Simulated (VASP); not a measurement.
Crystal: Li2Rh.

```xyz
6
Lattice="2.6950 0.0723 0.0192 0.1253 4.8067 0.0387 0.0485 0.0565 7.0979" Properties=species:S:1:pos:R:3 pbc="T T T"
Li    2.7694    1.6520    2.0440
Li    1.4516    4.0182    2.1741
Li    1.3462    0.9001    4.9462
Li    0.1008    3.2867    5.2496
Rh    0.1232   -0.0058   -0.0391
Rh    1.4052    2.5158    7.0637
```

```yaml
Program: VASP 6.6.1
Task: relaxation of cell and atoms
Functional: PBE
Potentials_or_basis: VASP PAW PBE potentials, release 64 (Li_sv, Rh_pv)
Cutoff: 600 eV
k_mesh: 8 × 6 × 4
Occupations: gaussian, width 0.2 eV
Spin: no spin polarisation
```

At the start: pressure 0.4 GPa; volume 15.31 Å³/atom.

Question: Where does the relaxation end?

Answer: Over 15 steps the energy falls by 43.1 meV/atom and the volume is 14.69 Å³/atom (-4.1 %); space group C2/m (No. 12, to 0.05 Å).

Step by step:
| step | energy change (eV) | largest force (eV/Å) | pressure (GPa) | volume (Å³) |
| --- | --- | --- | --- | --- |
| 1 | 0.0000 | 1.2300 | 0.43 | 91.87 |
| 2 | -0.1385 | 0.5501 | -0.85 | 92.41 |
| 3 | -0.1707 | 0.2912 | -1.42 | 92.84 |
| 4 | -0.1987 | 0.3304 | -0.19 | 90.80 |
| 5 | -0.2092 | 0.3753 | 1.21 | 88.71 |
| 6 | -0.2296 | 0.2688 | 0.81 | 88.59 |
| 7 | -0.2461 | 0.2034 | 0.24 | 88.31 |
| 8 | -0.2461 | 0.1920 | 0.26 | 88.33 |
| 9 | -0.2517 | 0.1264 | -0.14 | 88.67 |
| 10 | -0.2543 | 0.0618 | -0.66 | 89.15 |
| 11 | -0.2571 | 0.0655 | -0.03 | 88.28 |
| 12 | -0.2571 | 0.0663 | -0.03 | 88.26 |
| 13 | -0.2580 | 0.0359 | 0.05 | 88.11 |
| 14 | -0.2584 | 0.0278 | 0.14 | 87.92 |
| 15 | -0.2587 | 0.0229 | -0.09 | 88.14 |

Final structure:
```
Li Rh
1.0
     2.71432    0.00126   -0.00249
     0.00232    4.73642    0.01399
    -0.00347    0.01821    6.85629
Li Rh
4 2
Direct
  0.00225 0.32556 0.30187
  0.50329 0.82564 0.30085
  0.49527 0.17473 0.69817
  0.99404 0.67491 0.69874
  0.00345 0.99964 0.99996
  0.50170 0.49952 0.00040
```

Caveat: the cutoff is under 1.25 times the usual one of these potentials, so pressure, stress and relaxed cells hold a basis-set (Pulay) error.

The PBE cell relaxation behind this (6 atoms in its input) took 46 min of wall time on one MPI rank of AMD EPYC 7R13 (Zen 3). The command was `mpirun -np 1 vasp_std > vasp.out`. The host was shared with other jobs, which can slow a run.
